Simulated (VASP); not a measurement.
# SiW (CsCl type) in VASP: a series of runs

The runs below take SiW (CsCl type) through single point, with PBE.

Everything below comes from runs of VASP 6.6.1. Logs are shortened: lines on timing, memory, paths and dates and some standing lists are left out, and cuts for length are marked.

### 1 The cell of the first run

It takes space group Pm-3m (No. 221, cubic). Conventional cell: a = 3.057 Å, b = 3.057 Å, c = 3.057 Å, α = 90.00°, β = 90.00°, γ = 90.00°. Within 3.5 Å of W (site symmetry m-3m) lie 8 Si at 2.65 Å and 6 W at 3.06 Å. Si (site symmetry m-3m) has 8 W at 2.65 Å and 6 Si at 3.06 Å within 3.5 Å.

### 2 Single point, PBE

File INCAR:

```
ALGO = Normal ; EDIFF = 1E-6
ENCUT = 500 ; GGA = PE
GGA_COMPAT = F ; ISIF = 2
ISMEAR = 1 ; LASPH = T
LCHARG = T ; LELF = T
LREAL = F ; LVHAR = T
LWAVE = F ; NBANDS = 16
NELM = 120 ; PREC = Accurate
SIGMA = 0.2
```

File KPOINTS:

```
k-points
0
Gamma
  11 11 11
```

File POSCAR:

```
SiW
1.0
    3.0570944066      0.0000000000      0.0000000000
    0.0000000000      3.0570944066      0.0000000000
    0.0000000000      0.0000000000      3.0570944066
W Si
1 1
Direct
    0.0000000000      0.0000000000      0.0000000000
    0.5000000000      0.5000000000      0.5000000000
```

Potentials or basis: VASP PAW PBE potentials, release 64 (W_sv, Si).

The run is started by

```sh
cat potpaw_PBE.64/W_sv/POTCAR potpaw_PBE.64/Si/POTCAR > POTCAR
mpirun -np 1 vasp_std > vasp.out
```

OUTCAR:

```text
EDIFF = 1E-6
   ENCUT = 500
   GGA = PE
   ISIF = 2
   ISMEAR = 1
   LASPH = T
   LREAL = F
   NELM = 120
   PREC = Accurate

 ion  position               nearest neighbor table
   1  0.000  0.000  0.000-   2 2.65   2 2.65   2 2.65   2 2.65   2 2.65   2 2.65   2 2.65   2 2.65

   2  0.500  0.500  0.500-   1 2.65   1 2.65   1 2.65   1 2.65   1 2.65   1 2.65   1 2.65   1 2.65

  LATTYP: Found a simple cubic cell.
 ALAT       =     3.0570944066

  Lattice vectors:

 A1 = (   3.0570944066,   0.0000000000,   0.0000000000)
 A2 = (   0.0000000000,   3.0570944066,   0.0000000000)
 A3 = (   0.0000000000,   0.0000000000,   3.0570944066)

Analysis of symmetry for initial positions (statically):
=====================================================================
 Subroutine PRICEL returns:
 Original cell was already a primitive cell.

 Routine SETGRP: Setting up the symmetry group for a
 simple cubic supercell.

 Subroutine GETGRP returns: Found 48 space group operations
 (whereof 48 operations were pure point group operations)
 out of a pool of 48 trial point group operations.

The static configuration has the point symmetry O_h .

Analysis of symmetry for dynamics (positions and initial velocities):
=====================================================================
 Subroutine PRICEL returns:
 Original cell was already a primitive cell.

 Routine SETGRP: Setting up the symmetry group for a
 simple cubic supercell.

 Subroutine GETGRP returns: Found 48 space group operations
 (whereof 48 operations were pure point group operations)
 out of a pool of 48 trial point group operations.

The dynamic configuration has the point symmetry O_h .

 Subroutine INISYM returns: Found 48 space group operations
 (whereof 48 operations are pure point group operations),
 and found     1 'primitive' translations

----------------------------------------------------------------------------------------

                                     Primitive cell

  volume of cell :      28.5711

  direct lattice vectors                    reciprocal lattice vectors
     3.057094407  0.000000000  0.000000000     0.327107988  0.000000000  0.000000000
     0.000000000  3.057094407  0.000000000     0.000000000  0.327107988  0.000000000
     0.000000000  0.000000000  3.057094407     0.000000000  0.000000000  0.327107988

  length of vectors
[... 80 lines left out ...]
   ENCUT  =  500.0 eV  36.75 Ry    6.06 a.u.   5.57  5.57  5.57*2*pi/ulx,y,z
   NELM   =    120;   NELMIN=  2; NELMDL= -5     # of ELM steps
   EDIFF  = 0.1E-05   stopping-criterion for ELM
   LREAL  =      F    real-space projection
   EDIFFG = 0.1E-04   stopping-criterion for IOM
   NSW    =      0    number of steps for IOM
   IBRION =     -1    ionic relax: 0-MD 1-quasi-New 2-CG
   NFREE  =      0    steps in history (QN), initial steepest desc. (CG)
   ISIF   =      2    stress and relaxation
   ISYM   =      2    0-nonsym 1-usesym 2-fastsym
   POTIM  = 0.5000    time-step for ionic-motion
   TEBEG  =    0.0;   TEEND  =   0.0 temperature during run
   PSTRESS=    0.0 pullay stress
   NELECT =      18.0000    total number of electrons
   NUPDOWN=      -1.0000    fix difference up-down
   EMIN   =  10.00;   EMAX   =-10.00  energy-range for DOS
   EFERMI =   0.00;   METHOD = LEGACY
   ISMEAR =     1;   SIGMA  =   0.20  broadening in eV -4-tet -1-fermi 0-gaus
   EFERMI_NEDOS =   21; number of points for ismear=-14 and -15
   IALGO  =     38    algorithm
   IMIX   =      4    mixing-type and parameters
     AMIX     =   0.40;   BMIX     =  1.00
     AMIX_MAG =   1.60;   BMIX_MAG =  1.00
  volume/ion in A,a.u.               =      14.29        96.40
  Fermi-wavevector in a.u.,A,eV,Ry     =   1.403428  2.652094 26.798174  1.969610
  Thomas-Fermi vector in A             =   2.526091
   LORBIT       =      0    0 simple, 1 ext, 2 COOP (PROOUT), +10 PAW based schemes
   GGA     = PE    functional components
   LHFCALC =     F    Hartree Fock is set to
   AEXX    =    0.0000 exact exchange contribution
   IVDW    =     0    specifies the selected vdW correction
   LEPSILON=     F    determine dielectric tensor
   LRPA    =     F    only Hartree local field effects (RPA)
 non-spin polarized calculation
 Methfessel and Paxton  Order N= 1 SIGMA  =   0.20
  energy-cutoff  :      500.00
  volume of cell :       28.57
 maximum number of plane-waves:       739
 NGX is ok and might be reduce to    24

 number of electron      18.0000001 magnetization

 Free energy of the ion-electron system (eV)
  ---------------------------------------------------
  ext. energy  EPLUGINS =         0.00000000
  ---------------------------------------------------
  free energy    TOTEN  =       -18.11023505 eV

  energy without entropy =      -18.09899726  energy(sigma->0) =      -18.10648912

 E-fermi :  11.2474     XC(G=0): -12.7716

 val. band max:       11.2437035775   @ k =   0.3636   0.2727   0.1818
 cond. band min:      11.2524855023   @ k =   0.4545   0.3636   0.0909
 fundamental gap:      0.0087819248
 Fermi energy:        11.2474454945

 k-point     1 :       0.0000    0.0000    0.0000
  band No.  band energies     occupation
      1     -62.4305      2.00000
      2     -26.5434      2.00000
      3     -26.5434      2.00000
      4     -26.5434      2.00000
      5      -1.3453      2.00000
      6       7.5763      2.00000
[... 433 lines left out ...]
      3     -26.5515      2.00000
      4     -26.5490      2.00000
      5       0.3258      2.00000
      6       6.5229      2.00000
[... 8 lines left out ...]
     15      22.0338      0.00000
     16      23.5313      0.00000

 [... further k-points ...]

------------------------ aborting loop because EDIFF is reached ----------------------------------------

  FORCE on cell =-STRESS in cart. coord.  units (eV):
  Direction    XX          YY          ZZ          XY          YZ          ZX
  --------------------------------------------------------------------------------------
  -------------------------------------------------------------------------------------
  Total        0.0569000      0.0569000      0.0569000     -0.0000000     -0.0000000      0.0000000
  in kB        3.1907745      3.1907745      3.1907745     -0.0000000     -0.0000000      0.0000000
  external PRESSURE =       3.1907745 kB  Pullay stress =       0.0000000 kB

 VOLUME and BASIS-vectors are now :
 -----------------------------------------------------------------------------
  energy-cutoff  :      500.00
  volume of cell :       28.57
      direct lattice vectors                 reciprocal lattice vectors
     3.057094407  0.000000000  0.000000000     0.327107988  0.000000000  0.000000000
     0.000000000  3.057094407  0.000000000     0.000000000  0.327107988  0.000000000
     0.000000000  0.000000000  3.057094407     0.000000000  0.000000000  0.327107988

 POSITION                                       TOTAL-FORCE (eV/Angst)
 -----------------------------------------------------------------------------------
      0.00000      0.00000      0.00000         0.000000      0.000000      0.000000
      1.52855      1.52855      1.52855         0.000000      0.000000      0.000000
 -----------------------------------------------------------------------------------
    total drift:                                0.000000      0.000000      0.000000

  FREE ENERGIE OF THE ION-ELECTRON SYSTEM (eV)
  ---------------------------------------------------
  free  energy   TOTEN  =       -18.1102350503 eV

  energy  without entropy=      -18.0989972571  energy(sigma->0) =      -18.10648912
```

OSZICAR:

```text
N       E                     dE             d eps       ncg     rms          rms(c)
DAV:   1     0.107893587277E+03    0.10789E+03   -0.88683E+03  1792   0.115E+03
DAV:   2    -0.164465958236E+02   -0.12434E+03   -0.12031E+03  2152   0.312E+02
DAV:   3    -0.190913288793E+02   -0.26447E+01   -0.26333E+01  2064   0.428E+01
DAV:   4    -0.191081884340E+02   -0.16860E-01   -0.16858E-01  2248   0.383E+00
DAV:   5    -0.191083967497E+02   -0.20832E-03   -0.20831E-03  2056   0.405E-01    0.219E+01
DAV:   6    -0.181721388053E+02    0.93626E+00   -0.27434E+00  1904   0.136E+01    0.678E+00
DAV:   7    -0.181271260605E+02    0.45013E-01   -0.62471E-02  1936   0.182E+00    0.344E+00
DAV:   8    -0.181103812179E+02    0.16745E-01   -0.19072E-02  2104   0.945E-01    0.225E-01
DAV:   9    -0.181102758544E+02    0.10536E-03   -0.29100E-04  2008   0.132E-01    0.148E-01
DAV:  10    -0.181102440437E+02    0.31811E-04   -0.12560E-04  2088   0.123E-01    0.146E-02
DAV:  11    -0.181102354748E+02    0.85689E-05   -0.12368E-05  2064   0.376E-02    0.110E-02
DAV:  12    -0.181102350503E+02    0.42449E-06   -0.51718E-07  1152   0.513E-03
   1 F= -.18110235E+02 E0= -.18106489E+02  d E =-.112378E-01
```

Wall time 21 s (1 thread of Intel Xeon 8481C, shared host); peak memory 0.15 GiB.

What came out:

```
Free energy            : -18.1102 eV
Pressure               : 0.3 GPa
Band gap on the k mesh : zero (bands 9 and 10 overlap by 2.91 eV)
```

Levels at points of the mesh, in eV from the Fermi level:
| k point | band 5 | band 6 | band 7 | band 8 | band 9 | band 10 | band 11 | band 12 | band 13 | band 14 |
| --- | --- | --- | --- | --- | --- | --- | --- | --- | --- | --- |
| (0.00, 0.00, 0.00) | -12.59 | -3.67 | -3.67 | 1.80 | 1.80 | 1.80 | 2.45 | 2.45 | 2.45 | 8.92 |

Caveat: spin-orbit coupling is left out, which moves the levels of the heavy elements.

(Continued in part 2 of 3.)

The gap in the log of VASP goes by the Fermi energy; the results here count the filled bands.